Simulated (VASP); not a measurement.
# SrAl2Pt3 (P1) in VASP: single point with PBEsol

Aim: the single point of SrAl2Pt3 with PBEsol.

Program: VASP 6.6.1. These are calculated values, not measurements. Logs are shortened: lines on timing, memory, paths and dates and some standing lists are left out, and cuts for length are marked.

### 1 The cell of the first run

The typed cell holds 6 atoms: a = 5.870 Å, b = 5.778 Å, c = 3.976 Å, α = 91.29°, β = 89.23°, γ = 120.42°.

### 2 Single point, PBEsol

POSCAR

```
SrAl2Pt3
1.0
    5.8699104600      0.0057414800      0.0393893200
   -2.9299824500      4.9795219600     -0.0649865700
    0.0270841300     -0.0359610000      3.9760463800
Sr Pt Al
1 3 2
Direct
    0.0204030000      0.9682050000      0.0545500000
    0.4898760000      0.0194620000      0.4682640000
    0.5377650000      0.5221580000      0.5177590000
    0.0052270000      0.4497740000      0.5672580000
    0.7094970000      0.3843770000      0.0627810000
    0.2807850000      0.6559190000      0.0252060000
```

INCAR.step1

```
PREC     = Accurate       # precision mode
ENCUT    = 400            # plane-wave cutoff, eV
EDIFF    = 1E-6           # SCF threshold, eV
ISMEAR   = -1             # smearing method
SIGMA    = 0.1            # smearing width, eV
LREAL    = F              # projectors in reciprocal space
LASPH    = T              # aspherical terms in the spheres
NELM     = 120            # most SCF steps
ALGO     = Normal         # electronic algorithm
ISIF     = 2              # what is computed and relaxed
LWAVE    = F              # write WAVECAR
LCHARG   = T              # write CHGCAR
LMAXMIX  = 4              # l up to which the mixer works
GGA      = PS             # functional
NBANDS   = 32             # bands
GGA_COMPAT= F            
NEDOS    = 2001           # points of the DOS
LORBIT   = 11             # projections on sites
```

KPOINTS.step1

```
Automatic mesh
0
Gamma
  4 4 5
  0.5 0 0.5
```

INCAR.step2

```
PREC     = Accurate       # precision mode
ENCUT    = 400            # plane-wave cutoff, eV
EDIFF    = 1E-6           # SCF threshold, eV
ISMEAR   = -5             # smearing method
SIGMA    = 0.1            # smearing width, eV
LREAL    = F              # projectors in reciprocal space
LASPH    = T              # aspherical terms in the spheres
NELM     = 120            # most SCF steps
ALGO     = Normal         # electronic algorithm
ISIF     = 2              # what is computed and relaxed
LWAVE    = F              # write WAVECAR
LCHARG   = F              # write CHGCAR
LMAXMIX  = 4              # l up to which the mixer works
GGA      = PS             # functional
LORBIT   = 11             # projections on sites
NEDOS    = 1001           # points of the DOS
ICHARG   = 11             # starting density
GGA_COMPAT= F
```

KPOINTS.step2

```
Automatic mesh
0
Gamma
  6 6 8
```

Potentials or basis: VASP PAW PBE potentials, release 64 (Sr_sv, Pt, Al).

Run with:

```console
$ cat potpaw_PBE.64/Sr_sv/POTCAR potpaw_PBE.64/Pt/POTCAR potpaw_PBE.64/Al/POTCAR > POTCAR
$ cp INCAR.step1 INCAR
$ cp KPOINTS.step1 KPOINTS
$ mpirun -np 1 vasp_std > vasp.out
$ cp INCAR.step2 INCAR
$ cp KPOINTS.step2 KPOINTS
$ mpirun -np 1 vasp_std > vasp.out
```

OUTCAR:

```text
PREC = Accurate
   ENCUT = 400
   EDIFF = 1E-6
   ISMEAR = -5
   LREAL = F
   LASPH = T
   NELM = 120
   ISIF = 2
   GGA = PS
   LORBIT = 11
   ICHARG = 11

 ion  position               nearest neighbor table
   1  0.020  0.968  0.055-   6 2.90   5 2.91   2 3.11   3 3.28   3 3.43   4 3.45   4 3.46   6 3.46
                             2 3.49   4 3.49   5 3.51   3 3.59   4 3.62   2 3.64   5 3.68   6 3.77
   2  0.490  0.019  0.468-   5 2.46   6 2.51   3 2.78   4 2.80   6 2.89   5 2.97   3 3.04   4 3.10
                             1 3.11   1 3.49   1 3.64   1 4.05
   3  0.538  0.522  0.518-   5 2.37   5 2.70   2 2.78   6 2.82   6 2.84   4 2.94   4 2.99   2 3.04
                             1 3.28   1 3.43   1 3.59   1 3.78
   4  0.005  0.450  0.567-   6 2.32   5 2.51   5 2.56   6 2.60   2 2.80   3 2.94   3 2.99   2 3.10
                             1 3.45   1 3.46   1 3.49   1 3.62
   5  0.709  0.384  0.063-   3 2.37   2 2.46   4 2.51   4 2.56   3 2.70   6 2.90   1 2.91   2 2.97
                             1 3.51   1 3.68
   6  0.281  0.656  0.025-   4 2.32   2 2.51   4 2.60   3 2.82   3 2.84   2 2.89   1 2.90   5 2.90
                             1 3.46   1 3.77

  LATTYP: Found a triclinic cell.
 ALAT       =    15.2277096129
 B/A-ratio  =     0.4654186702
 C/A-ratio  =     0.4592415510
 COS(alpha) =     0.0017269977
 COS(beta)  =     0.6074308627
 COS(gamma) =     0.7803390221

  Lattice vectors:

 A1 = (   2.9200368900, -14.9443073600,   0.1555703900)
 A2 = (   2.9570665800,  -5.0154829600,   4.0410329500)
 A3 = (  -2.9670121400,  -4.9493024400,  -3.9504491300)

Analysis of symmetry for initial positions (statically):
=====================================================================
 Subroutine PRICEL returns:
 Original cell was already a primitive cell.

 Routine SETGRP: Setting up the symmetry group for a
 triclinic supercell.

 Subroutine GETGRP returns: Found  1 space group operations
 (whereof  1 operations were pure point group operations)
 out of a pool of  2 trial point group operations.

The static configuration has the point symmetry C_1 .

Analysis of symmetry for dynamics (positions and initial velocities):
=====================================================================
 Subroutine PRICEL returns:
 Original cell was already a primitive cell.

 Routine SETGRP: Setting up the symmetry group for a
 triclinic supercell.

 Subroutine GETGRP returns: Found  1 space group operations
 (whereof  1 operations were pure point group operations)
 out of a pool of  2 trial point group operations.

The dynamic configuration has the point symmetry C_1 .

 Subroutine INISYM returns: Found  1 space group operations
 (whereof  1 operations are pure point group operations),
 and found     1 'primitive' translations

----------------------------------------------------------------------------------------

                                     Primitive cell

  volume of cell :     116.2692

  direct lattice vectors                    reciprocal lattice vectors
     5.869910460  0.005741480  0.039389320     0.170264063  0.100181148 -0.000253729
    -2.929982450  4.979521960 -0.064986570    -0.000208524  0.200723505  0.001816846
     0.027084130 -0.035961000  3.976046380    -0.001690156  0.002288269  0.251538330

  length of vectors
     5.870045425  5.777945947  3.976301241     0.197550445  0.200731836  0.251554416

  position of ions in fractional coordinates (direct lattice)
     0.020403000  0.968205000  0.054550000
     0.489876000  0.019462000  0.468264000
     0.537765000  0.522158000  0.517759000
     0.005227000  0.449774000  0.567258000
     0.709497000  0.384377000  0.062781000
     0.280785000  0.655919000  0.025206000

  ion indices of the primitive-cell ions
   primitive index   ion index
                 1           1
                 2           2
                 3           3
                 4           4
                 5           5
                 6           6

----------------------------------------------------------------------------------------

 KPOINTS: Automatic mesh

Automatic generation of k-mesh.
 Grid dimensions read from file:
 generate k-points for:    6    6    8

 Generating k-lattice:

  Cartesian coordinates                     Fractional coordinates (reciprocal lattice)
     0.028377344  0.016696858 -0.000042288     0.166666667 -0.000000000  0.000000000
    -0.000034754  0.033453917  0.000302808    -0.000000000  0.166666667  0.000000000
    -0.000211269  0.000286034  0.031442291    -0.000000000  0.000000000  0.125000000

  Length of vectors
     0.032925074  0.033455306  0.031444302

  Shift w.r.t. Gamma in fractional coordinates (k-lattice)
     0.000000000  0.000000000  0.000000000

 TETIRR: Found    864 inequivalent tetrahedra from     1728

 Subroutine IBZKPT returns following result:
 ===========================================

 Found    148 irreducible k-points:

 Following reciprocal coordinates:
            Coordinates               Weight
  0.000000  0.000000  0.000000      1.000000
  0.166667  0.000000  0.000000      2.000000
  0.333333 -0.000000  0.000000      2.000000
  0.500000  0.000000 -0.000000      1.000000
 -0.000000  0.166667  0.000000      2.000000
  0.166667  0.166667  0.000000      2.000000
[... 16 lines left out ...]
  0.333333  0.000000  0.125000      2.000000
  0.500000 -0.000000  0.125000      2.000000
 [... further k-points ...]
   k-points           NKPTS =    148   k-points in BZ     NKDIM =    148   number of bands    NBANDS=     27
   number of dos      NEDOS =   1001   number of ions     NIONS =      6
   total plane-waves  NPLWV =  44800
   dimension x,y,z NGX =    40 NGY =   40 NGZ =   28
   dimension x,y,z NGXF=    80 NGYF=   80 NGZF=   56
   ions per type =               1   3   2
   NGX,Y,Z   is equivalent  to a cutoff of  11.33, 11.51, 11.71 a.u.
   NGXF,Y,Z  is equivalent  to a cutoff of  22.66, 23.02, 23.41 a.u.
 SYSTEM =  unknown system
   PREC   = accura    normal or accurate (medium, high low for compatibility)
   ISTART =      0    job   : 0-new  1-cont  2-samecut
   ICHARG =     11    charge: 1-file 2-atom 10-const
   ISPIN  =      1    spin polarized calculation?
   LNONCOLLINEAR =      F non collinear calculations
   LSORBIT =      F    spin-orbit coupling
   LASPH  =      T    aspherical Exc in radial PAW
   ENCUT  =  400.0 eV  29.40 Ry    5.42 a.u.   9.57  9.42  6.48*2*pi/ulx,y,z
   NELM   =    120;   NELMIN=  2; NELMDL=  0     # of ELM steps
   EDIFF  = 0.1E-05   stopping-criterion for ELM
   LREAL  =      F    real-space projection
   EDIFFG = 0.1E-04   stopping-criterion for IOM
   NSW    =      0    number of steps for IOM
   IBRION =     -1    ionic relax: 0-MD 1-quasi-New 2-CG
   NFREE  =      0    steps in history (QN), initial steepest desc. (CG)
   ISIF   =      2    stress and relaxation
   ISYM   =      2    0-nonsym 1-usesym 2-fastsym
   POTIM  = 0.5000    time-step for ionic-motion
   TEBEG  =    0.0;   TEEND  =   0.0 temperature during run
   PSTRESS=    0.0 pullay stress
   NELECT =      46.0000    total number of electrons
   NUPDOWN=      -1.0000    fix difference up-down
   EMIN   =  10.00;   EMAX   =-10.00  energy-range for DOS
   EFERMI =   0.00;   METHOD = LEGACY
   ISMEAR =    -5;   SIGMA  =   0.10  broadening in eV -4-tet -1-fermi 0-gaus
   EFERMI_NEDOS =   21; number of points for ismear=-14 and -15
   IALGO  =     38    algorithm
   IMIX   =      4    mixing-type and parameters
     AMIX     =   0.40;   BMIX     =  1.00
     AMIX_MAG =   1.60;   BMIX_MAG =  1.00
  volume/ion in A,a.u.               =      19.38       130.77
  Fermi-wavevector in a.u.,A,eV,Ry     =   1.201819  2.271109 19.651841  1.444370
  Thomas-Fermi vector in A             =   2.337618
   LORBIT       =     11    0 simple, 1 ext, 2 COOP (PROOUT), +10 PAW based schemes
   GGA     = PS    functional components
   LHFCALC =     F    Hartree Fock is set to
   AEXX    =    0.0000 exact exchange contribution
   IVDW    =     0    specifies the selected vdW correction
   LEPSILON=     F    determine dielectric tensor
   LRPA    =     F    only Hartree local field effects (RPA)
 non-spin polarized calculation
 Fermi weights with tetrahedron method with Bloechl corrections
  energy-cutoff  :      400.00
  volume of cell :      116.27
 maximum number of plane-waves:      2138
 NGX is ok and might be reduce to    40

 number of electron      45.9999999 magnetization

 Free energy of the ion-electron system (eV)
  ---------------------------------------------------
  ext. energy  EPLUGINS =         0.00000000
  ---------------------------------------------------
  free energy    TOTEN  =       -35.24014080 eV

  energy without entropy =      -35.24014080  energy(sigma->0) =      -35.24014080

 E-fermi :   6.9889     XC(G=0): -11.0487

 val. band max:        7.0699693305   @ k =   0.0000  -0.0000   0.2500
 cond. band min:       6.8590036028   @ k =   0.3333   0.5000   0.5000
 fundamental gap:     -0.2109657277
 Fermi energy:         6.9889364119

 k-point     1 :       0.0000    0.0000    0.0000
  band No.  band energies     occupation
      1     -27.9515      2.00000
      2     -10.2039      2.00000
      3     -10.0619      2.00000
      4      -9.8959      2.00000
      5      -2.5061      2.00000
      6       0.9607      2.00000
[... 19 lines left out ...]
     26       8.6034      0.00000
     27       9.6172      0.00000

 k-point     2 :       0.1667    0.0000    0.0000
  band No.  band energies     occupation
      1     -27.9514      2.00000
      2     -10.2058      2.00000
      3     -10.0689      2.00000
      4      -9.8962      2.00000
      5      -2.3231      2.00000
      6       0.5972      2.00000
[... 19 lines left out ...]
     26       8.7182      0.00000
     27       9.6444      0.00000

 k-point     3 :       0.3333   -0.0000    0.0000
  band No.  band energies     occupation
      1     -27.9512      2.00000
      2     -10.2095      2.00000
      3     -10.0827      2.00000
      4      -9.8968      2.00000
      5      -1.8095      2.00000
      6      -0.1736      2.00000
[... 594 lines left out ...]
      1     -27.9493      2.00000
      2     -10.2059      2.00000
      3     -10.0772      2.00000
      4      -9.9324      2.00000
      5      -1.6522      2.00000
      6      -0.0573      2.00000
[... 19 lines left out ...]
     26       9.0540      0.00000
     27       9.8220      0.00000

 k-point    24 :       0.5000   -0.0000    0.1250
  band No.  band energies     occupation
      1     -27.9492      2.00000
      2     -10.2075      2.00000
      3     -10.0833      2.00000
      4      -9.9321      2.00000
      5      -1.0189      2.00000
      6      -0.7833      2.00000
[... 19 lines left out ...]
     26       8.8878      0.00000
     27       9.9033      0.00000

 [... further k-points ...]

------------------------ aborting loop because EDIFF is reached ----------------------------------------

  FORCE on cell =-STRESS in cart. coord.  units (eV):
  Direction    XX          YY          ZZ          XY          YZ          ZX
  --------------------------------------------------------------------------------------
  -------------------------------------------------------------------------------------
  Total       -3.7100159     -0.9273218     -2.9051332     -0.2480866      1.2394486     -0.1599149
  in kB      -51.1236101    -12.7783918    -40.0324156     -3.4186066     17.0794655     -2.2036092
  external PRESSURE =     -34.6448059 kB  Pullay stress =       0.0000000 kB

 VOLUME and BASIS-vectors are now :
 -----------------------------------------------------------------------------
  energy-cutoff  :      400.00
  volume of cell :      116.27
      direct lattice vectors                 reciprocal lattice vectors
     5.869910460  0.005741480  0.039389320     0.170264063  0.100181148 -0.000253729
    -2.929982450  4.979521960 -0.064986570    -0.000208524  0.200723505  0.001816846
     0.027084130 -0.035961000  3.976046380    -0.001690156  0.002288269  0.251538330

 POSITION                                       TOTAL-FORCE (eV/Angst)
 -----------------------------------------------------------------------------------
     -2.71558      4.81935      0.15478        -1.373192      1.850180     -0.197625
      2.83119      0.08288      1.87987         0.787821     -1.238145      0.731291
      1.64074      2.58457      2.04588        -1.303591      0.122108      0.753114
     -1.27178      2.21929      2.22642        -0.623488      0.684560     -0.782101
      3.04017      1.91583      0.25259        -0.103874     -1.688638     -1.489717
     -0.27297      3.26687      0.06865         2.616324      0.269936      0.985038
 -----------------------------------------------------------------------------------
    total drift:                                0.009729     -0.002585      0.012457

  FREE ENERGIE OF THE ION-ELECTRON SYSTEM (eV)
  ---------------------------------------------------
  free  energy   TOTEN  =       -35.2401407964 eV

  energy  without entropy=      -35.2401407964  energy(sigma->0) =      -35.24014080

 total charge

# of ion       s       p       d       tot
------------------------------------------
    1        2.027   5.740   0.235   8.002
    2        0.683   0.466   8.142   9.292
    3        0.665   0.474   8.126   9.265
    4        0.714   0.565   8.148   9.427
    5        0.423   0.390   0.000   0.813
    6        0.426   0.372   0.000   0.798
--------------------------------------------------
tot          4.939   8.007  24.651  37.596
```

It took 3.9 min on 1 thread of Intel Xeon (Emerald Rapids), shared host; peak memory 0.43 GiB.

What came out:

- Valence electrons inside the program's atomic spheres: Sr 8.00; Pt 9.29, 9.27, 9.43; Al 0.81, 0.80

Caveat: the PAW data sets were made with another functional, which shifts forces and pressure a little; spin-orbit coupling is left out, which moves the levels of the heavy elements.
